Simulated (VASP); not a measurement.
# Cd3HgTe4 (P-4m2) in VASP: single point with PBE

Aim: the single point of Cd3HgTe4 with PBE.

All numbers are computed with VASP 6.6.1; they aren't measurements. Logs are shortened: lines on timing, memory, paths and dates and some standing lists are left out, and cuts for length are marked.

## Step 1: The cell of the first run

The structure is tetragonal, space group P-4m2 (No. 115). The conventional cell has a = 4.687 Å, b = 4.687 Å, c = 13.243 Å, α = 90.00°, β = 90.00°, γ = 90.00°. Cd (site symmetry 2mm) has 4 Te at 2.87 Å within 3.8 Å. Within 3.8 Å of Cd (site symmetry -4m2) lie 4 Te at 2.87 Å. Hg (site symmetry -4m2) has 4 Te at 2.88 Å within 3.8 Å. Te (site symmetry 2mm) has 2 Cd at 2.87 Å and 2 Hg at 2.88 Å within 3.8 Å. Te (site symmetry 2mm) has 4 Cd at 2.87 Å within 3.8 Å.

## Step 2: Single point, PBE

File INCAR:

```
PREC = Accurate
ENCUT = 520
EDIFF = 1E-7
ISMEAR = 0
SIGMA = 0.01
LREAL = False
LASPH = True
NELM = 80
ALGO = Normal
ISIF = 2
LWAVE = False
LCHARG = True
GGA = PE
LELF = True
LVHAR = True
NBANDS = 46
```

File KPOINTS:

```
regular mesh
0
Gamma
  8 8 4
```

File POSCAR:

```
Cd3HgTe4
1.0
    4.6873538000      0.0000000000      0.0000000000
    0.0000000000      4.6873538000      0.0000000000
    0.0000000000      0.0000000000     13.2426444000
Cd Hg Te
3 1 4
Direct
    0.0000000000      0.0000000000      0.7495210000
    0.0000000000      0.0000000000      0.2504790000
    0.5000000000      0.5000000000      0.5000000000
    0.5000000000      0.5000000000      0.0000000000
    0.5000000000      0.0000000000      0.8739640000
    0.0000000000      0.5000000000      0.1260360000
    0.5000000000      0.0000000000      0.3752770000
    0.0000000000      0.5000000000      0.6247230000
```

Potentials or basis: VASP PAW PBE potentials, release 64 (Cd, Hg, Te).

Command:

```
> cat potpaw_PBE.64/Cd/POTCAR potpaw_PBE.64/Hg/POTCAR potpaw_PBE.64/Te/POTCAR > POTCAR
> mpirun -np 1 vasp_std > vasp.out
```

OUTCAR:

```text
PREC = Accurate
   ENCUT = 520
   EDIFF = 1E-7
   ISMEAR = 0
   LREAL = False
   LASPH = True
   NELM = 80
   ISIF = 2
   GGA = PE

 ion  position               nearest neighbor table
   1  0.000  0.000  0.750-   5 2.87   5 2.87   8 2.87   8 2.87
   2  0.000  0.000  0.250-   6 2.87   6 2.87   7 2.87   7 2.87
   3  0.500  0.500  0.500-   7 2.87   8 2.87   7 2.87   8 2.87
   4  0.500  0.500  0.000-   5 2.88   6 2.88   5 2.88   6 2.88
   5  0.500  0.000  0.874-   1 2.87   1 2.87   4 2.88   4 2.88
   6  0.000  0.500  0.126-   2 2.87   2 2.87   4 2.88   4 2.88
   7  0.500  0.000  0.375-   3 2.87   3 2.87   2 2.87   2 2.87
   8  0.000  0.500  0.625-   3 2.87   3 2.87   1 2.87   1 2.87

  LATTYP: Found a simple tetragonal cell.
 ALAT       =     4.6873538000
 C/A-ratio  =     2.8251855877

  Lattice vectors:

 A1 = (   4.6873538000,   0.0000000000,   0.0000000000)
 A2 = (   0.0000000000,   4.6873538000,   0.0000000000)
 A3 = (   0.0000000000,   0.0000000000,  13.2426444000)

Analysis of symmetry for initial positions (statically):
=====================================================================
 Subroutine PRICEL returns:
 Original cell was already a primitive cell.

 Routine SETGRP: Setting up the symmetry group for a
 simple tetragonal supercell.

 Subroutine GETGRP returns: Found  8 space group operations
 (whereof  8 operations were pure point group operations)
 out of a pool of 16 trial point group operations.

The static configuration has the point symmetry D_2d.

Analysis of symmetry for dynamics (positions and initial velocities):
=====================================================================
 Subroutine PRICEL returns:
 Original cell was already a primitive cell.

 Routine SETGRP: Setting up the symmetry group for a
 simple tetragonal supercell.

 Subroutine GETGRP returns: Found  8 space group operations
 (whereof  8 operations were pure point group operations)
 out of a pool of 16 trial point group operations.

The dynamic configuration has the point symmetry D_2d.

 Subroutine INISYM returns: Found  8 space group operations
 (whereof  8 operations are pure point group operations),
 and found     1 'primitive' translations

----------------------------------------------------------------------------------------

                                     Primitive cell

  volume of cell :     290.9579

  direct lattice vectors                    reciprocal lattice vectors
     4.687353800  0.000000000  0.000000000     0.213339987  0.000000000  0.000000000
     0.000000000  4.687353800  0.000000000     0.000000000  0.213339987  0.000000000
     0.000000000  0.000000000 13.242644400     0.000000000  0.000000000  0.075513619

  length of vectors
     4.687353800  4.687353800 13.242644400     0.213339987  0.213339987  0.075513619

  position of ions in fractional coordinates (direct lattice)
     0.000000000  0.000000000  0.749521000
     0.000000000  0.000000000  0.250479000
     0.500000000  0.500000000  0.500000000
     0.500000000  0.500000000  0.000000000
     0.500000000  0.000000000  0.873964000
     0.000000000  0.500000000  0.126036000
     0.500000000  0.000000000  0.375277000
     0.000000000  0.500000000  0.624723000

  ion indices of the primitive-cell ions
   primitive index   ion index
                 1           1
                 2           2
                 3           3
                 4           4
                 5           5
                 6           6
                 7           7
                 8           8

----------------------------------------------------------------------------------------

 KPOINTS: regular mesh

Automatic generation of k-mesh.
 Grid dimensions read from file:
 generate k-points for:    8    8    4

 Generating k-lattice:

  Cartesian coordinates                     Fractional coordinates (reciprocal lattice)
     0.026667498  0.000000000  0.000000000     0.125000000  0.000000000  0.000000000
     0.000000000  0.026667498  0.000000000     0.000000000  0.125000000  0.000000000
     0.000000000  0.000000000  0.018878405     0.000000000  0.000000000  0.250000000

  Length of vectors
     0.026667498  0.026667498  0.018878405

  Shift w.r.t. Gamma in fractional coordinates (k-lattice)
     0.000000000  0.000000000  0.000000000

 Subroutine IBZKPT returns following result:
 ===========================================

 Found     45 irreducible k-points:

 Following reciprocal coordinates:
            Coordinates               Weight
  0.000000  0.000000  0.000000      1.000000
  0.125000  0.000000  0.000000      4.000000
  0.250000  0.000000  0.000000      4.000000
  0.375000  0.000000  0.000000      4.000000
  0.500000  0.000000  0.000000      2.000000
  0.125000  0.125000  0.000000      4.000000
[... 16 lines left out ...]
  0.375000  0.125000  0.250000     16.000000
  0.500000  0.125000  0.250000      8.000000
 [... further k-points ...]
   k-points           NKPTS =     45   k-points in BZ     NKDIM =     45   number of bands    NBANDS=     46
   number of dos      NEDOS =    301   number of ions     NIONS =      8
   total plane-waves  NPLWV = 127008
   dimension x,y,z NGX =    36 NGY =   36 NGZ =   98
   dimension x,y,z NGXF=    72 NGYF=   72 NGZF=  196
   ions per type =               3   1   4
   NGX,Y,Z   is equivalent  to a cutoff of  12.77, 12.77, 12.30 a.u.
   NGXF,Y,Z  is equivalent  to a cutoff of  25.54, 25.54, 24.61 a.u.
 SYSTEM =  unknown system
   PREC   = accura    normal or accurate (medium, high low for compatibility)
   ISTART =      0    job   : 0-new  1-cont  2-samecut
   ICHARG =      2    charge: 1-file 2-atom 10-const
   ISPIN  =      1    spin polarized calculation?
   LNONCOLLINEAR =      F non collinear calculations
   LSORBIT =      F    spin-orbit coupling
   LASPH  =      T    aspherical Exc in radial PAW
   ENCUT  =  520.0 eV  38.22 Ry    6.18 a.u.   8.72  8.72 24.62*2*pi/ulx,y,z
   NELM   =     80;   NELMIN=  2; NELMDL= -5     # of ELM steps
   EDIFF  = 0.1E-06   stopping-criterion for ELM
   LREAL  =      F    real-space projection
   EDIFFG = 0.1E-05   stopping-criterion for IOM
   NSW    =      0    number of steps for IOM
   IBRION =     -1    ionic relax: 0-MD 1-quasi-New 2-CG
   NFREE  =      0    steps in history (QN), initial steepest desc. (CG)
   ISIF   =      2    stress and relaxation
   ISYM   =      2    0-nonsym 1-usesym 2-fastsym
   POTIM  = 0.5000    time-step for ionic-motion
   TEBEG  =    0.0;   TEEND  =   0.0 temperature during run
   PSTRESS=    0.0 pullay stress
   NELECT =      72.0000    total number of electrons
   NUPDOWN=      -1.0000    fix difference up-down
   EMIN   =  10.00;   EMAX   =-10.00  energy-range for DOS
   EFERMI =   0.00;   METHOD = LEGACY
   ISMEAR =     0;   SIGMA  =   0.01  broadening in eV -4-tet -1-fermi 0-gaus
   EFERMI_NEDOS =   21; number of points for ismear=-14 and -15
   IALGO  =     38    algorithm
   IMIX   =      4    mixing-type and parameters
     AMIX     =   0.40;   BMIX     =  1.00
     AMIX_MAG =   1.60;   BMIX_MAG =  1.00
  volume/ion in A,a.u.               =      36.37       245.44
  Fermi-wavevector in a.u.,A,eV,Ry     =   1.027801  1.942262 14.372846  1.056374
  Thomas-Fermi vector in A             =   2.161764
   LORBIT       =      0    0 simple, 1 ext, 2 COOP (PROOUT), +10 PAW based schemes
   GGA     = PE    functional components
   LHFCALC =     F    Hartree Fock is set to
   AEXX    =    0.0000 exact exchange contribution
   IVDW    =     0    specifies the selected vdW correction
   LEPSILON=     F    determine dielectric tensor
   LRPA    =     F    only Hartree local field effects (RPA)
 non-spin polarized calculation
 Gauss-broadening in eV      SIGMA  =   0.01
  energy-cutoff  :      520.00
  volume of cell :      290.96
 maximum number of plane-waves:      7881
 NGX is ok and might be reduce to    36

 number of electron      71.9999991 magnetization

 Free energy of the ion-electron system (eV)
  ---------------------------------------------------
  ext. energy  EPLUGINS =         0.00000000
  ---------------------------------------------------
  free energy    TOTEN  =       -18.07031604 eV

  energy without entropy =      -18.07031604  energy(sigma->0) =      -18.07031604

 E-fermi :   1.9620     XC(G=0):  -8.3214

 val. band max:        1.9203077350   @ k =   0.0000   0.0000   0.0000
 cond. band min:       2.0982846543   @ k =   0.0000   0.0000   0.0000
 fundamental gap:      0.1779769193
 Fermi energy:         1.9620400818

 k-point     1 :       0.0000    0.0000    0.0000
  band No.  band energies     occupation
      1      -9.0879      2.00000
      2      -8.8342      2.00000
      3      -8.8016      2.00000
      4      -8.5795      2.00000
      5      -6.2528      2.00000
      6      -6.2528      2.00000
[... 38 lines left out ...]
     45       6.4794      0.00000
     46       6.4807      0.00000

 k-point     2 :       0.1250    0.0000    0.0000
  band No.  band energies     occupation
      1      -9.0508      2.00000
      2      -8.8148      2.00000
      3      -8.7846      2.00000
      4      -8.5805      2.00000
      5      -6.2493      2.00000
      6      -6.2365      2.00000
[... 38 lines left out ...]
     45       6.5577      0.00000
     46       6.7444      0.00000

 k-point     3 :       0.2500    0.0000    0.0000
  band No.  band energies     occupation
      1      -8.9527      2.00000
      2      -8.7677      2.00000
      3      -8.7435      2.00000
      4      -8.5899      2.00000
      5      -6.2394      2.00000
      6      -6.2265      2.00000
[... 1018 lines left out ...]
     45       7.3618      0.00000
     46       7.4582      0.00000

 k-point    24 :       0.5000    0.1250    0.2500
  band No.  band energies     occupation
      1      -8.7271      2.00000
      2      -8.6785      2.00000
      3      -8.6622      2.00000
      4      -8.6620      2.00000
      5      -6.2079      2.00000
      6      -6.2018      2.00000
[... 38 lines left out ...]
     45       7.2882      0.00000
     46       7.3083      0.00000

 [... further k-points ...]

------------------------ aborting loop because EDIFF is reached ----------------------------------------

  FORCE on cell =-STRESS in cart. coord.  units (eV):
  Direction    XX          YY          ZZ          XY          YZ          ZX
  --------------------------------------------------------------------------------------
  -------------------------------------------------------------------------------------
  Total        0.1700920      0.1700920      0.1615471      0.0000000      0.0000000      0.0000000
  in kB        0.9366220      0.9366220      0.8895689      0.0000000      0.0000000      0.0000000
  external PRESSURE =       0.9209377 kB  Pullay stress =       0.0000000 kB

 VOLUME and BASIS-vectors are now :
 -----------------------------------------------------------------------------
  energy-cutoff  :      520.00
  volume of cell :      290.96
      direct lattice vectors                 reciprocal lattice vectors
     4.687353800  0.000000000  0.000000000     0.213339987  0.000000000  0.000000000
     0.000000000  4.687353800  0.000000000     0.000000000  0.213339987  0.000000000
     0.000000000  0.000000000 13.242644400     0.000000000  0.000000000  0.075513619

 POSITION                                       TOTAL-FORCE (eV/Angst)
 -----------------------------------------------------------------------------------
      0.00000      0.00000      9.92564        -0.000000      0.000000     -0.001422
      0.00000      0.00000      3.31700         0.000000      0.000000      0.001422
      2.34368      2.34368      6.62132         0.000000      0.000000      0.000000
      2.34368      2.34368      0.00000         0.000000     -0.000000      0.000000
      2.34368      0.00000     11.57359         0.000000      0.000000      0.001472
      0.00000      2.34368      1.66905        -0.000000     -0.000000     -0.001472
      2.34368      0.00000      4.96966         0.000000      0.000000     -0.000754
      0.00000      2.34368      8.27298         0.000000      0.000000      0.000754
 -----------------------------------------------------------------------------------
    total drift:                                0.000000      0.000000      0.000000

  FREE ENERGIE OF THE ION-ELECTRON SYSTEM (eV)
  ---------------------------------------------------
  free  energy   TOTEN  =       -18.0703160387 eV

  energy  without entropy=      -18.0703160387  energy(sigma->0) =      -18.07031604
```

It took 14 min on 1 thread of Intel Xeon 8481C, shared host; peak memory 0.71 GiB.

What came out:

```
Free energy            : -18.0703 eV
Pressure               : 0.1 GPa
Band gap on the k mesh : 0.18 eV
```

Caveat: spin-orbit coupling is left out, which moves the levels of the heavy elements.
